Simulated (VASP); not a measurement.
# SiO2 (I-42d) in VASP: relaxation of cell and atoms with PBE

Aim: the relaxation of cell and atoms of SiO2 with PBE.

Program: VASP 6.6.1. These are calculated values, not measurements. Logs are shortened: lines on timing, memory, paths and dates and some standing lists are left out, and cuts for length are marked.

## Step 1: The cell of the first run

The structure is tetragonal, space group I-42d (No. 122). The conventional cell has a = 5.026 Å, b = 5.026 Å, c = 7.372 Å, α = 90.00°, β = 90.00°, γ = 90.00°. Si (site symmetry -4) has 4 O at 1.63 Å within 2.2 Å. Within 2.2 Å of O (site symmetry 2) lie 2 Si at 1.63 Å.

## Step 2: Relaxation of cell and atoms, PBE

Contents of INCAR:

```
SYSTEM = SiO2
PREC = Accurate
ENCUT = 600
EDIFF = 1E-7
ISMEAR = 0
SIGMA = 0.02
LREAL = .FALSE.
LASPH = .TRUE.
NELM = 120
ALGO = Normal
ISIF = 3
LWAVE = .FALSE.
LCHARG = .FALSE.
GGA = PE
IBRION = 2
NSW = 80
EDIFFG = -0.015
GGA_COMPAT = .FALSE.
NELMIN = 4
```

Contents of KPOINTS:

```
Automatic mesh
0
G
  4 4 4
  0 0 0
```

Contents of POSCAR:

```
SiO2
1.0
    5.0262972673      0.0000000000      0.0000000000
    0.0000000000      5.0262972673      0.0000000000
    0.0000000000      0.0000000000      7.3717414822
Si O
4 8
Direct
    0.0000000000      0.0000000000      0.0000000000
    0.5000000000      0.5000000000      0.5000000000
    0.0000000000      0.5000000000      0.2500000000
    0.5000000000      0.0000000000      0.7500000000
    0.0924786043      0.2500000000      0.1250000000
    0.5924786043      0.7500000000      0.6250000000
    0.2500000000      0.5924786043      0.3750000000
    0.7500000000      0.0924786043      0.8750000000
    0.7500000000      0.4075213957      0.3750000000
    0.2500000000      0.9075213957      0.8750000000
    0.9075213957      0.7500000000      0.1250000000
    0.4075213957      0.2500000000      0.6250000000
```

Potentials or basis: VASP PAW PBE potentials, release 64 (Si, O).

On the command line:

```bash
$ cat potpaw_PBE.64/Si/POTCAR potpaw_PBE.64/O/POTCAR > POTCAR
$ mpirun -np 1 vasp_std > vasp.out
```

OUTCAR:

```text
SYSTEM = SiO2
   PREC = Accurate
   ENCUT = 600
   EDIFF = 1E-7
   ISMEAR = 0
   LREAL = .FALSE.
   LASPH = .TRUE.
   NELM = 120
   ISIF = 3
   GGA = PE
   IBRION = 2
   NSW = 80
   EDIFFG = -0.015
   NELMIN = 4

 ion  position               nearest neighbor table
   1  0.000  0.000  0.000-   5 1.63   8 1.63  10 1.63  11 1.63   3 3.12   4 3.12   3 3.12   4 3.12

   2  0.500  0.500  0.500-   6 1.63   7 1.63   9 1.63  12 1.63   3 3.12   4 3.12   4 3.12   3 3.12

   3  0.000  0.500  0.250-   5 1.63   7 1.63   9 1.63  11 1.63   1 3.12   2 3.12   1 3.12   2 3.12

   4  0.500  0.000  0.750-   6 1.63   8 1.63  10 1.63  12 1.63   1 3.12   2 3.12   2 3.12   1 3.12

   5  0.092  0.250  0.125-   1 1.63   3 1.63
   6  0.592  0.750  0.625-   2 1.63   4 1.63
   7  0.250  0.592  0.375-   2 1.63   3 1.63
   8  0.750  0.092  0.875-   1 1.63   4 1.63
   9  0.750  0.408  0.375-   2 1.63   3 1.63
  10  0.250  0.908  0.875-   1 1.63   4 1.63
  11  0.908  0.750  0.125-   1 1.63   3 1.63
  12  0.408  0.250  0.625-   2 1.63   4 1.63

  LATTYP: Found a simple tetragonal cell.
 ALAT       =     5.0262972673
 C/A-ratio  =     1.4666346000

  Lattice vectors:

 A1 = (   5.0262972673,   0.0000000000,   0.0000000000)
 A2 = (   0.0000000000,   5.0262972673,   0.0000000000)
 A3 = (   0.0000000000,   0.0000000000,   7.3717414822)

Analysis of symmetry for initial positions (statically):
=====================================================================
 Subroutine PRICEL returns following result:

  LATTYP: Found a body centered tetragonal cell.
 ALAT       =     5.0262972673
 C/A-ratio  =     1.4666346000

  Lattice vectors:

 A1 = (   2.5131486337,  -2.5131486337,  -3.6858707411)
 A2 = (  -2.5131486337,   2.5131486337,  -3.6858707411)
 A3 = (   2.5131486337,   2.5131486337,   3.6858707411)

   2 primitive cells build up your supercell.

 Routine SETGRP: Setting up the symmetry group for a
 simple tetragonal supercell.

 Subroutine GETGRP returns: Found  8 space group operations
 (whereof  4 operations were pure point group operations)
 out of a pool of 16 trial point group operations.

The static configuration has the point symmetry S_4 .
 The point group associated with its full space group is D_2d.

Analysis of symmetry for dynamics (positions and initial velocities):
=====================================================================
 Subroutine PRICEL returns following result:

  LATTYP: Found a body centered tetragonal cell.
 ALAT       =     5.0262972673
 C/A-ratio  =     1.4666346000

  Lattice vectors:

 A1 = (   2.5131486337,  -2.5131486337,  -3.6858707411)
 A2 = (  -2.5131486337,   2.5131486337,  -3.6858707411)
 A3 = (   2.5131486337,   2.5131486337,   3.6858707411)

   2 primitive cells build up your supercell.

 Routine SETGRP: Setting up the symmetry group for a
 simple tetragonal supercell.

 Subroutine GETGRP returns: Found  8 space group operations
 (whereof  4 operations were pure point group operations)
 out of a pool of 16 trial point group operations.

The dynamic configuration has the point symmetry S_4 .
 The point group associated with its full space group is D_2d.

 Subroutine INISYM returns: Found  8 space group operations
 (whereof  4 operations are pure point group operations),
 and found     2 'primitive' translations

----------------------------------------------------------------------------------------

                                     Primitive cell

  volume of cell :      93.1186

  direct lattice vectors                    reciprocal lattice vectors
     2.513148634 -2.513148634 -3.685870741     0.198953613  0.000000000 -0.135653156
    -2.513148634  2.513148634 -3.685870741     0.000000000  0.198953613 -0.135653156
     2.513148634  2.513148634  3.685870741     0.198953613  0.198953613  0.000000000

  length of vectors
     5.120300307  5.120300307  5.120300307     0.240799333  0.240799333  0.281362897

  position of ions in fractional coordinates (direct lattice)
     0.000000000  0.000000000  0.000000000
     0.750000000  0.250000000  0.500000000
     0.967478604  0.125000000  0.342478604
     0.875000000  0.217478604  0.842478604
     0.375000000  0.032521396  0.157521396
     0.782521396  0.625000000  0.657521396

  ion indices of the primitive-cell ions
   primitive index   ion index
                 1           1
                 2           3
                 3           5
                 4           8
                 5          10
                 6          11

----------------------------------------------------------------------------------------

 KPOINTS: Automatic mesh

Automatic generation of k-mesh.
 Grid dimensions read from file:
 generate k-points for:    4    4    4

 Generating k-lattice:

  Cartesian coordinates                     Fractional coordinates (reciprocal lattice)
     0.049738403  0.000000000  0.000000000     0.250000000  0.000000000  0.000000000
     0.000000000  0.049738403  0.000000000     0.000000000  0.250000000  0.000000000
     0.000000000  0.000000000  0.033913289     0.000000000  0.000000000  0.250000000

  Length of vectors
     0.049738403  0.049738403  0.033913289

  Shift w.r.t. Gamma in fractional coordinates (k-lattice)
     0.000000000  0.000000000  0.000000000

 Subroutine IBZKPT returns following result:
 ===========================================

 Found     18 irreducible k-points:

 Following reciprocal coordinates:
            Coordinates               Weight
  0.000000  0.000000  0.000000      1.000000
  0.250000  0.000000  0.000000      4.000000
  0.500000  0.000000  0.000000      2.000000
  0.250000  0.250000  0.000000      4.000000
  0.500000  0.250000  0.000000      4.000000
  0.500000  0.500000  0.000000      1.000000
[... 10 lines left out ...]
  0.500000  0.250000  0.500000      4.000000
  0.500000  0.500000  0.500000      1.000000
   k-points           NKPTS =     18   k-points in BZ     NKDIM =     18   number of bands    NBANDS=     39
   number of dos      NEDOS =    301   number of ions     NIONS =     12
   total plane-waves  NPLWV =  96000
   dimension x,y,z NGX =    40 NGY =   40 NGZ =   60
   dimension x,y,z NGXF=    80 NGYF=   80 NGZF=  120
   ions per type =               4   8
   NGX,Y,Z   is equivalent  to a cutoff of  13.23, 13.23, 13.53 a.u.
   NGXF,Y,Z  is equivalent  to a cutoff of  26.46, 26.46, 27.06 a.u.
 SYSTEM =  SiO2
   PREC   = accura    normal or accurate (medium, high low for compatibility)
   ISTART =      0    job   : 0-new  1-cont  2-samecut
   ICHARG =      2    charge: 1-file 2-atom 10-const
   ISPIN  =      1    spin polarized calculation?
   LNONCOLLINEAR =      F non collinear calculations
   LSORBIT =      F    spin-orbit coupling
   LASPH  =      T    aspherical Exc in radial PAW
   ENCUT  =  600.0 eV  44.10 Ry    6.64 a.u.  10.04 10.04 14.72*2*pi/ulx,y,z
   NELM   =    120;   NELMIN=  4; NELMDL= -5     # of ELM steps
   EDIFF  = 0.1E-06   stopping-criterion for ELM
   LREAL  =      F    real-space projection
   EDIFFG = -.1E-01   stopping-criterion for IOM
   NSW    =     80    number of steps for IOM
   IBRION =      2    ionic relax: 0-MD 1-quasi-New 2-CG
   NFREE  =      1    steps in history (QN), initial steepest desc. (CG)
   ISIF   =      3    stress and relaxation
   ISYM   =      2    0-nonsym 1-usesym 2-fastsym
   POTIM  = 0.5000    time-step for ionic-motion
   TEBEG  =    0.0;   TEEND  =   0.0 temperature during run
   PSTRESS=    0.0 pullay stress
   NELECT =      64.0000    total number of electrons
   NUPDOWN=      -1.0000    fix difference up-down
   EMIN   =  10.00;   EMAX   =-10.00  energy-range for DOS
   EFERMI =   0.00;   METHOD = LEGACY
   ISMEAR =     0;   SIGMA  =   0.02  broadening in eV -4-tet -1-fermi 0-gaus
   EFERMI_NEDOS =   21; number of points for ismear=-14 and -15
   IALGO  =     38    algorithm
   IMIX   =      4    mixing-type and parameters
     AMIX     =   0.40;   BMIX     =  1.00
     AMIX_MAG =   1.60;   BMIX_MAG =  1.00
  volume/ion in A,a.u.               =      15.52       104.73
  Fermi-wavevector in a.u.,A,eV,Ry     =   1.146690  2.166930 17.890272  1.314898
  Thomas-Fermi vector in A             =   2.283373
   LORBIT       =      0    0 simple, 1 ext, 2 COOP (PROOUT), +10 PAW based schemes
   GGA     = PE    functional components
   LHFCALC =     F    Hartree Fock is set to
   AEXX    =    0.0000 exact exchange contribution
   IVDW    =     0    specifies the selected vdW correction
   LEPSILON=     F    determine dielectric tensor
   LRPA    =     F    only Hartree local field effects (RPA)
 conjugate gradient relaxation of ions
 non-spin polarized calculation
 Gauss-broadening in eV      SIGMA  =   0.02
  energy-cutoff  :      600.00
  volume of cell :      186.24
 maximum number of plane-waves:      6252
   NGX = 21   NGY = 21   NGZ = 29

 number of electron      63.9999974 magnetization

 Free energy of the ion-electron system (eV)
  ---------------------------------------------------
  ext. energy  EPLUGINS =         0.00000000
  ---------------------------------------------------
  free energy    TOTEN  =       -95.01468413 eV

  energy without entropy =      -95.01468413  energy(sigma->0) =      -95.01468413

 E-fermi :  -0.5293     XC(G=0):  -8.0117

 val. band max:       -0.6393980687   @ k =   0.0000   0.0000   0.0000
 cond. band min:       5.0984710427   @ k =   0.0000   0.0000   0.0000
 fundamental gap:      5.7378691114
 Fermi energy:        -0.5292697642

 k-point     1 :       0.0000    0.0000    0.0000
  band No.  band energies     occupation
      1     -19.7384      2.00000
      2     -18.8523      2.00000
      3     -18.8523      2.00000
      4     -17.7691      2.00000
      5     -17.7691      2.00000
      6     -17.7389      2.00000
[... 31 lines left out ...]
     38       9.5451      0.00000
     39       9.6116      0.00000

 k-point     2 :       0.2500    0.0000    0.0000
  band No.  band energies     occupation
      1     -19.6200      2.00000
      2     -18.9936      2.00000
      3     -18.7122      2.00000
      4     -17.9306      2.00000
      5     -17.7679      2.00000
      6     -17.7569      2.00000
[... 31 lines left out ...]
     38       8.8527      0.00000
     39       9.3918      0.00000

 k-point     3 :       0.5000    0.0000    0.0000
  band No.  band energies     occupation
      1     -19.3186      2.00000
      2     -19.3186      2.00000
      3     -18.3465      2.00000
      4     -18.3465      2.00000
      5     -17.7580      2.00000
      6     -17.7580      2.00000
[... 31 lines left out ...]
     38       9.1891      0.00000
     39       9.4668      0.00000

 k-point     4 :       0.2500    0.2500    0.0000
  band No.  band energies     occupation
      1     -19.4994      2.00000
      2     -18.8579      2.00000
      3     -18.8579      2.00000
      4     -18.1089      2.00000
      5     -17.7582      2.00000
      6     -17.7582      2.00000
[... 31 lines left out ...]
     38       8.8112      0.00000
     39       8.8112      0.00000
[... 502 lines left out ...]
     38       8.8103      0.00000
     39       9.3557      0.00000

 k-point    17 :       0.5000    0.2500    0.5000
  band No.  band energies     occupation
      1     -19.1882      2.00000
      2     -19.1882      2.00000
      3     -18.5128      2.00000
      4     -18.5128      2.00000
      5     -17.7571      2.00000
      6     -17.7571      2.00000
[... 31 lines left out ...]
     38       8.8854      0.00000
     39       9.1729      0.00000

 k-point    18 :       0.5000    0.5000    0.5000
  band No.  band energies     occupation
      1     -18.8642      2.00000
      2     -18.8642      2.00000
      3     -18.8642      2.00000
      4     -18.8642      2.00000
      5     -17.7461      2.00000
      6     -17.7461      2.00000
[... 31 lines left out ...]
     38       8.7942      0.00000
     39       8.7942      0.00000

------------------------ aborting loop because EDIFF is reached ----------------------------------------

  FORCE on cell =-STRESS in cart. coord.  units (eV):
  Direction    XX          YY          ZZ          XY          YZ          ZX
  --------------------------------------------------------------------------------------
  -------------------------------------------------------------------------------------
  Total       -0.1528206     -0.1528206     -0.0692200      0.0000000      0.0000000      0.0000000
  in kB       -1.3146983     -1.3146983     -0.5954919      0.0000000      0.0000000      0.0000000
  external PRESSURE =      -1.0749628 kB  Pullay stress =       0.0000000 kB

 VOLUME and BASIS-vectors are now :
 -----------------------------------------------------------------------------
  energy-cutoff  :      600.00
  volume of cell :      186.24
      direct lattice vectors                 reciprocal lattice vectors
     5.026297267  0.000000000  0.000000000     0.198953613  0.000000000  0.000000000
     0.000000000  5.026297267  0.000000000     0.000000000  0.198953613  0.000000000
     0.000000000  0.000000000  7.371741482     0.000000000  0.000000000  0.135653156

 POSITION                                       TOTAL-FORCE (eV/Angst)
 -----------------------------------------------------------------------------------
      0.00000      0.00000      0.00000         0.000000     -0.000000      0.000000
      2.51315      2.51315      3.68587        -0.000000     -0.000000      0.000000
      0.00000      2.51315      1.84294         0.000000     -0.000000      0.000000
      2.51315      0.00000      5.52881         0.000000     -0.000000      0.000000
      0.46482      1.25657      0.92147        -0.010996     -0.000000     -0.000000
      2.97797      3.76972      4.60734        -0.010996     -0.000000     -0.000000
      1.25657      2.97797      2.76440         0.000000     -0.010996      0.000000
      3.76972      0.46482      6.45027         0.000000     -0.010996      0.000000
      3.76972      2.04832      2.76440        -0.000000      0.010996     -0.000000
      1.25657      4.56147      6.45027        -0.000000      0.010996     -0.000000
      4.56147      3.76972      0.92147         0.010996     -0.000000      0.000000
      2.04832      1.25657      4.60734         0.010996     -0.000000      0.000000
 -----------------------------------------------------------------------------------
    total drift:                               -0.000000     -0.000000      0.000000

  FREE ENERGIE OF THE ION-ELECTRON SYSTEM (eV)
  ---------------------------------------------------
  free  energy   TOTEN  =       -95.0146841292 eV

  energy  without entropy=      -95.0146841292  energy(sigma->0) =      -95.01468413

 reached required accuracy - stopping structural energy minimisation
```

Run time: 4.4 min. Hardware: 1 thread of Oxide Virtual Turin-like, shared host; peak memory 0.31 GiB.

Results:

```
Free energy                  : -95.0147 eV
Pressure after relaxing      : -0.1 GPa
Largest force after relaxing : 0.011 eV/Å
Band gap on the k mesh       : 5.74 eV
```

Forces in eV/Å, atoms in the order of the input:
```
Si   0.000  0.000  0.000
Si   0.000  0.000  0.000
Si   0.000  0.000  0.000
Si   0.000  0.000  0.000
O   -0.011  0.000  0.000
O   -0.011  0.000  0.000
O    0.000 -0.011  0.000
O    0.000 -0.011  0.000
O    0.000  0.011  0.000
O    0.000  0.011  0.000
O    0.011  0.000  0.000
O    0.011  0.000  0.000
```

Final structure:
```
CELL_PARAMETERS angstrom
5.02630 0.00000 0.00000
0.00000 5.02630 0.00000
0.00000 0.00000 7.37174
ATOMIC_POSITIONS crystal
Si 0.00000 0.00000 0.00000
Si 0.50000 0.50000 0.50000
Si 0.00000 0.50000 0.25000
Si 0.50000 0.00000 0.75000
O 0.09248 0.25000 0.12500
O 0.59248 0.75000 0.62500
O 0.25000 0.59248 0.37500
O 0.75000 0.09248 0.87500
O 0.75000 0.40752 0.37500
O 0.25000 0.90752 0.87500
O 0.90752 0.75000 0.12500
O 0.40752 0.25000 0.62500
```

Caveat: the relaxation stopped at its first step, so nothing moved. A k mesh can miss the band edges.
